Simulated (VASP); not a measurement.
**HfSi2B2: single point with PBE**

The system is HfSi2B2.

```
CELL_PARAMETERS angstrom
4.29777 0.00000 0.00000
-2.14888 3.72198 0.00000
0.00000 0.00000 4.70072
ATOMIC_POSITIONS crystal
Hf 0.00000 0.00000 0.00000
Si 0.66667 0.33333 0.00000
Si 0.66667 0.33333 0.50000
B 0.33333 0.66667 0.32281
B 0.33333 0.66667 0.67719
```

The cell was generated, and may not be a known phase.

```
Program             : VASP 6.6.1
Task                : single point
Functional          : PBE
Potentials or basis : VASP PAW PBE potentials, release 64 (Hf_pv, Si, B)
Cutoff              : 520 eV
k mesh              : 12 × 12 × 8
Occupations         : gaussian, width 0.1 eV
Spin                : no spin polarisation
```

- Pressure: -0.1 GPa
- Largest force: 0.008 eV/Å
- Band gap on the k mesh: zero (bands 12 and 13 overlap by 1.29 eV)

Forces on the atoms (eV/Å):
```
Hf   0.000  0.000  0.000
Si   0.000  0.000  0.000
Si   0.000  0.000  0.000
B    0.000  0.000 -0.008
B    0.000  0.000  0.008
```

Levels at points of the mesh, in eV from the Fermi level:
```
           k point  band 9  band 10  band 11  band 12  band 13  band 14  band 15  band 16
(0.00, 0.00, 0.00)   -3.96    -0.33    -0.33    -0.32     0.51     0.76     0.76     1.39
(0.50, 0.00, 0.00)   -3.96    -2.82    -2.56    -0.68    -0.15     0.22     3.04     3.19
(0.00, 0.00, 0.50)   -2.58    -2.58    -2.20    -0.72    -0.72     0.02     0.60     2.94
(0.50, 0.00, 0.50)   -1.95    -1.88    -1.55    -0.06     0.79     1.03     2.79     2.81
```

Run time: 2.8 min on 1 thread of Intel Xeon 8259CL, on a shared host, peak memory 0.29 GiB.

Caveat: spin-orbit coupling is left out, which moves the levels of the heavy elements.
